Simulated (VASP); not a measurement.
# K in VASP: notebook

The runs below take K through single point, with PBE.

Program: VASP 6.6.1. These are calculated values, not measurements. Logs are shortened: lines on timing, memory, paths and dates and some standing lists are left out, and cuts for length are marked.

## Step 1: The cell of the first run

Symmetry: P4/mmm, No. 123, tetragonal system. Conventional cell: a = 10.368 Å, b = 10.368 Å, c = 4.189 Å, α = 90.00°, β = 90.00°, γ = 90.00°. Within 5.5 Å of K (site symmetry 4/mmm) lie 2 K at 4.19 Å.

## Step 2: Single point, PBE (strained)

INCAR

```
  PREC = Accurate
  ENCUT = 520
  EDIFF = 1E-6
  ISMEAR = 0
  SIGMA = 0.1
  LREAL = False
  LASPH = True
  NELM = 80
  ALGO = Fast
  ISIF = 2
  LWAVE = False
  LCHARG = False
  GGA = PE
  NBANDS = 10
```

KPOINTS

```
regular mesh
0
Gamma
  4 4 10
```

POSCAR

```
K
1.0
   10.3676807178      0.0000000000      0.0000000000
    0.0000000000     10.3676807178      0.0000000000
    0.0000000000      0.0000000000      4.1887194505
K
1
Direct
    0.0000000000      0.0000000000      0.0000000000
```

Potentials or basis: VASP PAW PBE potentials, release 64 (K_sv).

Run with:

```bash
$ cat potpaw_PBE.64/K_sv/POTCAR > POTCAR
$ mpirun -np 1 vasp_std > vasp.out
```

OUTCAR:

```text
PREC = Accurate
   ENCUT = 520
   EDIFF = 1E-6
   ISMEAR = 0
   LREAL = False
   LASPH = True
   NELM = 80
   ISIF = 2
   GGA = PE

 ion  position               nearest neighbor table
   1  0.000  0.000  0.000-

  LATTYP: Found a simple tetragonal cell.
 ALAT       =    10.3676807178
 C/A-ratio  =     0.4040170183

  Lattice vectors:

 A1 = (  10.3676807178,   0.0000000000,   0.0000000000)
 A2 = (   0.0000000000,  10.3676807178,   0.0000000000)
 A3 = (   0.0000000000,   0.0000000000,   4.1887194505)

Analysis of symmetry for initial positions (statically):
=====================================================================
 Subroutine PRICEL returns:
 Original cell was already a primitive cell.

 Routine SETGRP: Setting up the symmetry group for a
 simple tetragonal supercell.

 Subroutine GETGRP returns: Found 16 space group operations
 (whereof 16 operations were pure point group operations)
 out of a pool of 16 trial point group operations.

The static configuration has the point symmetry D_4h.

Analysis of symmetry for dynamics (positions and initial velocities):
=====================================================================
 Subroutine PRICEL returns:
 Original cell was already a primitive cell.

 Routine SETGRP: Setting up the symmetry group for a
 simple tetragonal supercell.

 Subroutine GETGRP returns: Found 16 space group operations
 (whereof 16 operations were pure point group operations)
 out of a pool of 16 trial point group operations.

The dynamic configuration has the point symmetry D_4h.

 Subroutine INISYM returns: Found 16 space group operations
 (whereof 16 operations are pure point group operations),
 and found     1 'primitive' translations

----------------------------------------------------------------------------------------

                                     Primitive cell

  volume of cell :     450.2404

  direct lattice vectors                    reciprocal lattice vectors
    10.367680718  0.000000000  0.000000000     0.096453588  0.000000000  0.000000000
     0.000000000 10.367680718  0.000000000     0.000000000  0.096453588  0.000000000
     0.000000000  0.000000000  4.188719450     0.000000000  0.000000000  0.238736447

  length of vectors
    10.367680718 10.367680718  4.188719450     0.096453588  0.096453588  0.238736447

  position of ions in fractional coordinates (direct lattice)
     0.000000000  0.000000000  0.000000000

  ion indices of the primitive-cell ions
   primitive index   ion index
[... 73 lines left out ...]
   EDIFF  = 0.1E-05   stopping-criterion for ELM
   LREAL  =      F    real-space projection
   EDIFFG = 0.1E-04   stopping-criterion for IOM
   NSW    =      0    number of steps for IOM
   IBRION =     -1    ionic relax: 0-MD 1-quasi-New 2-CG
   NFREE  =      0    steps in history (QN), initial steepest desc. (CG)
   ISIF   =      2    stress and relaxation
   ISYM   =      2    0-nonsym 1-usesym 2-fastsym
   POTIM  = 0.5000    time-step for ionic-motion
   TEBEG  =    0.0;   TEEND  =   0.0 temperature during run
   PSTRESS=    0.0 pullay stress
   NELECT =       9.0000    total number of electrons
   NUPDOWN=      -1.0000    fix difference up-down
   EMIN   =  10.00;   EMAX   =-10.00  energy-range for DOS
   EFERMI =   0.00;   METHOD = LEGACY
   ISMEAR =     0;   SIGMA  =   0.10  broadening in eV -4-tet -1-fermi 0-gaus
   EFERMI_NEDOS =   21; number of points for ismear=-14 and -15
   IALGO  =     68    algorithm
   IMIX   =      4    mixing-type and parameters
     AMIX     =   0.40;   BMIX     =  1.00
     AMIX_MAG =   1.60;   BMIX_MAG =  1.00
  volume/ion in A,a.u.               =     450.24      3038.37
  Fermi-wavevector in a.u.,A,eV,Ry     =   0.444298  0.839601  2.685797  0.197401
  Thomas-Fermi vector in A             =   1.421317
   LORBIT       =      0    0 simple, 1 ext, 2 COOP (PROOUT), +10 PAW based schemes
   GGA     = PE    functional components
   LHFCALC =     F    Hartree Fock is set to
   AEXX    =    0.0000 exact exchange contribution
   IVDW    =     0    specifies the selected vdW correction
   LEPSILON=     F    determine dielectric tensor
   LRPA    =     F    only Hartree local field effects (RPA)
 non-spin polarized calculation
 RMM-DIIS sequential band-by-band and
 Gauss-broadening in eV      SIGMA  =   0.10
  energy-cutoff  :      520.00
  volume of cell :      450.24
 maximum number of plane-waves:     12184
 NGX is ok and might be reduce to    80
   NGX = 39   NGY = 39   NGZ = 15

 number of electron       9.0000000 magnetization

 Free energy of the ion-electron system (eV)
  ---------------------------------------------------
  ext. energy  EPLUGINS =         0.00000000
  ---------------------------------------------------
  free energy    TOTEN  =        -0.57033631 eV

  energy without entropy =       -0.57026119  energy(sigma->0) =       -0.57029875

 E-fermi :  -1.9681     XC(G=0):  -1.9962

 val. band max:       -2.1828274093   @ k =   0.5000   0.5000   0.2000
 cond. band min:      -1.7551049725   @ k =   0.0000   0.0000   0.3000
 fundamental gap:      0.4277224369
 Fermi energy:        -1.9680890074

 k-point     1 :       0.0000    0.0000    0.0000
  band No.  band energies     occupation
      1     -34.5555      2.00000
      2     -18.0457      2.00000
      3     -18.0457      2.00000
      4     -17.9572      2.00000
      5      -2.6482      2.00000
      6      -0.6456      0.00000
      7      -0.6456      0.00000
      8      -0.1349      0.00000
      9       0.1186      0.00000
     10       0.6753      0.00000
[... 287 lines left out ...]
 k-point    24 :       0.5000    0.5000    0.3000
  band No.  band energies     occupation
      1     -34.5516      2.00000
      2     -18.0383      2.00000
      3     -18.0383      2.00000
      4     -18.0276      2.00000
      5      -1.6931      0.00010
      6      -0.3134      0.00000
      7      -0.3134      0.00000
      8       0.7326      0.00000
      9       1.0784      0.00000
     10       1.4822      0.00000

 [... further k-points ...]
[... 5 lines left out ...]
  --------------------------------------------------------------------------------------
  -------------------------------------------------------------------------------------
  Total       -0.0100809     -0.0100809      0.0416315      0.0000000     -0.0000000      0.0000000
  in kB       -0.0358730     -0.0358730      0.1481453      0.0000000     -0.0000000      0.0000000
  external PRESSURE =       0.0254664 kB  Pullay stress =       0.0000000 kB

 VOLUME and BASIS-vectors are now :
 -----------------------------------------------------------------------------
  energy-cutoff  :      520.00
  volume of cell :      450.24
      direct lattice vectors                 reciprocal lattice vectors
    10.367680718  0.000000000  0.000000000     0.096453588  0.000000000  0.000000000
     0.000000000 10.367680718  0.000000000     0.000000000  0.096453588  0.000000000
     0.000000000  0.000000000  4.188719450     0.000000000  0.000000000  0.238736447

 POSITION                                       TOTAL-FORCE (eV/Angst)
 -----------------------------------------------------------------------------------
      0.00000      0.00000      0.00000         0.000000      0.000000      0.000000
 -----------------------------------------------------------------------------------
    total drift:                                0.000000      0.000000      0.000000

  FREE ENERGIE OF THE ION-ELECTRON SYSTEM (eV)
  ---------------------------------------------------
  free  energy   TOTEN  =        -0.5703363105 eV

  energy  without entropy=       -0.5702611859  energy(sigma->0) =       -0.57029875
```

OSZICAR:

```text
N       E                     dE             d eps       ncg     rms          rms(c)
DAV:   1     0.636644617941E+02    0.63664E+02   -0.23426E+03   824   0.511E+02
DAV:   2     0.494744894611E+01   -0.58717E+02   -0.57967E+02   788   0.134E+02
DAV:   3    -0.532895067648E-01   -0.50007E+01   -0.49765E+01   912   0.417E+01
DAV:   4    -0.564125983429E+00   -0.51084E+00   -0.50917E+00  1308   0.103E+01
DAV:   5    -0.567284913800E+00   -0.31589E-02   -0.31588E-02   928   0.928E-01    0.706E-01
RMM:   6    -0.569696627231E+00   -0.24117E-02   -0.18268E-03   834   0.273E-01    0.461E-01
RMM:   7    -0.570193361042E+00   -0.49673E-03   -0.63739E-03  1021   0.485E-01    0.833E-02
RMM:   8    -0.569662172647E+00    0.53119E-03   -0.17144E-03  1058   0.214E-01    0.440E-02
RMM:   9    -0.569202168463E+00    0.46000E-03   -0.10783E-03  1085   0.137E-01    0.442E-02
RMM:  10    -0.569460176628E+00   -0.25801E-03   -0.25718E-04  1100   0.552E-02    0.245E-02
RMM:  11    -0.570019639636E+00   -0.55946E-03   -0.31049E-04  1056   0.777E-02    0.106E-02
RMM:  12    -0.570192017114E+00   -0.17238E-03   -0.19769E-04  1087   0.535E-02    0.649E-03
RMM:  13    -0.570318756612E+00   -0.12674E-03   -0.11323E-04   954   0.323E-02    0.577E-03
RMM:  14    -0.570332698527E+00   -0.13942E-04   -0.48005E-05   929   0.207E-02    0.299E-03
RMM:  15    -0.570335684370E+00   -0.29858E-05   -0.19588E-05   913   0.129E-02    0.278E-03
RMM:  16    -0.570336310480E+00   -0.62611E-06   -0.82209E-06   932   0.997E-03
   1 F= -.57033631E+00 E0= -.57029875E+00  d E =-.751246E-04
```

It took 4.3 min on 1 thread of Intel Xeon 6975P-C, shared host; peak memory 0.54 GiB.

What came out:

| Quantity | Value |
| --- | --- |
| Free energy | -0.5703 eV |
| Pressure | 0.0 GPa |

Caveat: the cell differs from its parent crystal (strained).

## Step 3: Single point, PBE (strained)

INCAR

```
SYSTEM = K
ALGO = Fast ; EDIFF = 1E-6
ENCUT = 520 ; GGA = PE
ISIF = 2 ; ISMEAR = 0
LASPH = .True. ; LCHARG = .True.
LELF = .True. ; LREAL = .False.
LVHAR = .True. ; LWAVE = .False.
NBANDS = 10 ; NELM = 80
PREC = Accurate ; SIGMA = 0.1
```

KPOINTS

```
k-points
0
Gamma
  4 4 8
  0 0 0
```

POSCAR

```
K
1.0
    9.7955623045      0.0598728572      0.0000000000
    0.0598728572      9.8239867922      0.0000000000
    0.0000000000      0.0000000000      4.2736978077
K
1
Direct
    0.0000000000      0.0000000000      0.0000000000
```

Potentials or basis: VASP PAW PBE potentials, release 64 (K_sv).

Run with:

```bash
$ cat potpaw_PBE.64/K_sv/POTCAR > POTCAR
$ mpirun -np 1 vasp_std > vasp.out
```

It took 5.6 min on 1 thread of AMD EPYC 7R43 (Zen 3), shared host; peak memory 0.54 GiB.

Results (log left out):

```yaml
Free_energy: -0.5535 eV
Pressure: 0.0 GPa
```

Levels at points of the mesh, in eV from the Fermi level:
```tsv
k point	band 2	band 3	band 4	band 5	band 6	band 7
(0.00, 0.00, 0.00)	-16.06	-16.06	-15.98	-0.65	1.42	1.43
(0.50, 0.00, 0.00)	-16.06	-16.06	-15.98	-0.60	0.97	1.48
(0.00, 0.50, 0.00)	-16.06	-16.06	-15.98	-0.61	0.97	1.48
(0.50, 0.50, 0.00)	-16.06	-16.06	-15.98	-0.56	1.06	1.07
(0.00, 0.00, 0.50)	-16.07	-16.06	-16.06	1.42	1.71	2.40
(0.50, 0.00, 0.50)	-16.07	-16.06	-16.06	1.46	1.78	2.27
(0.00, 0.50, 0.50)	-16.07	-16.06	-16.06	1.46	1.78	2.27
(0.50, 0.50, 0.50)	-16.07	-16.06	-16.06	1.49	1.85	2.30
```

Caveat: the cell differs from its parent crystal (strained).
